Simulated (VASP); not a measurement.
Write the native input for VASP 6.6.1 that does the following.

- Task: single point
- Functional: PBEsol
- Potentials or basis: VASP PAW PBE potentials, release 64 (Sr_sv, O, Ti_sv)
- Cutoff: 600 eV
- k mesh: 8 × 8 × 8
- Occupations: gaussian, width 0.02 eV
- Spin: no spin polarisation
- Dipole correction: no
- Further INCAR settings: ALGO = Normal; EDIFF = 1e-06; NBANDS = 28

The structure of SrTiO3 lies in POSCAR:

```
SrTiO3
1.0
    3.8664308105      0.0000000000      0.0000000000
    0.0000000000      3.8664308105      0.0000000000
    0.0000000000      0.0000000000      3.9115201176
Sr O Ti
1 3 1
Direct
    0.0000000000      0.0000000000      0.0000000000
    0.5000000000      0.5000000000      0.0000000000
    0.0000000000      0.5000000000      0.5000000000
    0.5000000000      0.0000000000      0.5000000000
    0.5000000000      0.5000000000      0.5000000000
```

The input as run:

INCAR

```
  ALGO = Normal
  EDIFF = 1E-6
  ENCUT = 600
  GGA = PS
  GGA_COMPAT = False
  ISIF = 2
  ISMEAR = 0
  LASPH = True
  LCHARG = False
  LREAL = False
  LWAVE = False
  NBANDS = 28
  NELM = 120
  PREC = Accurate
  SIGMA = 0.02
```

KPOINTS

```
k-points
0
Gamma
  8 8 8
```

Potentials or basis: VASP PAW PBE potentials, release 64 (Sr_sv, O, Ti_sv).

Run with:

```console
$ cat potpaw_PBE.64/Sr_sv/POTCAR potpaw_PBE.64/O/POTCAR potpaw_PBE.64/Ti_sv/POTCAR > POTCAR
$ mpirun -np 1 vasp_std > vasp.out
```

Results of the run:

```yaml
Pressure: 2.0 GPa
Band_gap_on_the_k_mesh: 1.81 eV (least direct gap 2.17 eV)
```

Caveat: the PAW data sets were made with another functional, which shifts forces and pressure a little.

Wall time 78 s on 1 thread of Intel(R) Xeon(R) Processor (Emerald Rapids) (shared host), peak memory 0.28 GiB.
